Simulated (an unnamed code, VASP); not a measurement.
# Be5Zn2Cd2HgTe10 in VASP and in the unnamed code

```
Be Zn Cd Te Hg
1.0
     3.02095    3.02137    6.02376
    -3.02504   -3.02526    6.02777
     9.09124   -6.07087    3.01175
Be Zn Cd Te Hg
5 2 2 10 1
Direct
  0.99500 0.99815 0.01042
  0.30441 0.49985 0.38691
  0.80565 0.99808 0.38918
  0.49151 0.49990 0.01271
  0.89729 0.49816 0.19981
  0.20182 0.99982 0.59892
  0.60090 0.99985 0.80062
  0.09094 0.49982 0.80775
  0.69898 0.49965 0.59189
  0.58739 0.90243 0.58370
  0.48506 0.37506 0.82385
  0.97124 0.90256 0.81587
  0.36287 0.85566 0.98956
  0.80587 0.85694 0.19980
  0.67399 0.36317 0.37582
  0.15269 0.85562 0.41002
  0.10915 0.37504 0.57580
  0.85009 0.36321 0.02379
  0.25588 0.40521 0.19980
  0.40014 0.00026 0.19974
```

Alike in both runs: functional PBE; k mesh 3 × 3 × 2; occupations gaussian, width 0.1 eV; no spin polarisation.

The unnamed code relaxed the structure, and its values are those at the end. VASP's run is a single point on that final structure, the one shown.

```csv
,VASP,unnamed code
version,VASP 6.6.1,unnamed code
potentials or method,"VASP PAW PBE potentials, release 64 (Be, Zn, Cd, Te, Hg)","scalar-relativistic, plane waves, PAW"
plane-wave cutoff (eV),520,420
valence electrons in the cell,130,254
```

```tsv
	VASP	unnamed code	unnamed code less VASP
gap on the k mesh at the Fermi level (eV)	1.34	1.34	+0.005
least direct gap on the mesh (eV)	1.34	1.34	+0.005
pressure (GPa)	0.1	0.0	-0.11
rms of the force components (eV/Å)	0.011	0.009	-0.0017
```

VASP's potentials hold 130 valence electrons a cell and the unnamed code's 254, so a difference there can come from the potentials and not from the codes.

Spin-orbit coupling is off throughout.

Run times:

|  | VASP | unnamed code |
| --- | --- | --- |
| wall time | not given | 117 s |
| run on | 1 core | 4 threads |
| processor | virtual AMD Turin | Intel Xeon at 2.7 GHz |
| launch command | `mpirun -np 1 vasp_std > vasp.out` | `dft run input.yaml --threads 4 --pin off --max-ram 9216MiB --backend cpu --events-out ev --progress --plain --runs-dir out` |

Each run was timed once on a shared host, so it is rough. The unnamed code's time covers its whole relaxation, of 4 steps. The unnamed code was a development build.
